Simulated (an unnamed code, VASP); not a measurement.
# One calculation of Al2Ru, two programs

INCAR

```
SYSTEM = Al2Ru
PREC = Accurate ; ENCUT = 520
EDIFF = 1E-6 ; ISMEAR = 0
SIGMA = 0.03 ; LREAL = .FALSE.
LASPH = .TRUE. ; NELM = 100
ALGO = Normal ; ISIF = 2
LWAVE = .FALSE. ; LCHARG = .TRUE.
GGA = CA ; LELF = .TRUE.
LVHAR = .TRUE. ; NBANDS = 29
```

Contents of KPOINTS:

```
Automatic mesh
0
G
  10 10 10
  0 0 0
```

The input POSCAR:

```
Al2Ru
1.0
    0.0000000000      3.8653463757      4.2494668170
    2.3471201326      0.0000000000      4.2494668170
    2.3471201326      3.8653463757      0.0000000000
Al Ru
4 2
Direct
    0.0788992938      0.4211007062      0.0788992938
    0.4211007062      0.0788992938      0.4211007062
    0.1711007062      0.8288992938      0.1711007062
    0.8288992938      0.1711007062      0.8288992938
    0.7500000000      0.7500000000      0.7500000000
    0.5000000000      0.5000000000      0.5000000000
```

Input for the unnamed code:

```yaml
crystal:
  lattice:
    - [0.0, 3.8653463757, 4.249466817]
    - [2.3471201326, 0.0, 4.249466817]
    - [2.3471201326, 3.8653463757, 0.0]
  atoms:
    - { symbol: Al, position: [0.0788992938, 0.4211007062, 0.0788992938] }
    - { symbol: Al, position: [0.4211007062, 0.0788992938, 0.4211007062] }
    - { symbol: Al, position: [0.1711007062, 0.8288992938, 0.1711007062] }
    - { symbol: Al, position: [0.8288992938, 0.1711007062, 0.8288992938] }
    - { symbol: Ru, position: [0.75, 0.75, 0.75] }
    - { symbol: Ru, position: [0.5, 0.5, 0.5] }
basis:
  ecutwfc: 420
kpoints:
  mp_grid: { grid: [10, 10, 10] }
hamiltonian:
  xc: lda
  pseudopotentials: { kind: paw, paw: { folder: soft_1 } }
scf:
  occupations: { method: gaussian, width: 0.03 }
output:
  forces: true
  stress: true
  eigenvalues: true
```

Change from the starting cell: volume 12.851 Å^3 an atom, stretch along a over the lengths across it, relative to the relaxed cell 1.0306.

Alike in both runs: task single point; functional LDA; k mesh 10 × 10 × 10; occupations gaussian, width 0.03 eV; no spin polarisation.

|  | VASP | unnamed code |
| --- | --- | --- |
| version | VASP 6.6.1 | unnamed code |
| potentials or method | VASP PAW LDA potentials, release 64 (Al, Ru_pv) | scalar-relativistic, plane waves, PAW |
| plane-wave cutoff (eV) | 520 | 420 |
| valence electrons in the cell | 40 | 44 |

The unnamed code gave:

- gap on the k mesh at the Fermi level (eV): 0.26
- least direct gap on the mesh (eV): 1.30
- pressure (GPa): 8.5
- traceless stress, the component that is largest in VASP (GPa): -6.27
- rms of the force components (eV/Å): 0.028

Task: What did VASP give for the same quantities?

Result: gap on the k mesh at the Fermi level (eV): 0.25; least direct gap on the mesh (eV): 1.31; pressure (GPa): 9.1; traceless stress, the component that is largest in VASP (GPa): -6.27; rms of the force components (eV/Å): 0.024.

The unnamed code warns that its potentials were made for another functional, while VASP's fit it. LDA's correlation is that of Perdew and Zunger in VASP and of Perdew and Wang (1992) in the unnamed code. Atom by atom the forces differ by 0.004 eV/Å (rms over components). VASP's potentials hold 40 valence electrons a cell and the unnamed code's 44, so a difference there can come from the potentials and not from the codes.

How long it took:

- unnamed code: 11 s of wall time on 4 threads of an Arm Neoverse N1, started by `dft run input.yaml --threads 4 --pin off --max-ram 8192MiB --backend cpu --events-out ev --progress --plain --runs-dir out`.

Each run was timed once on a host shared with other jobs, which can slow it. A run may also have computed things that aren't shown. The unnamed code was a development build. These times show the scale of the cost.
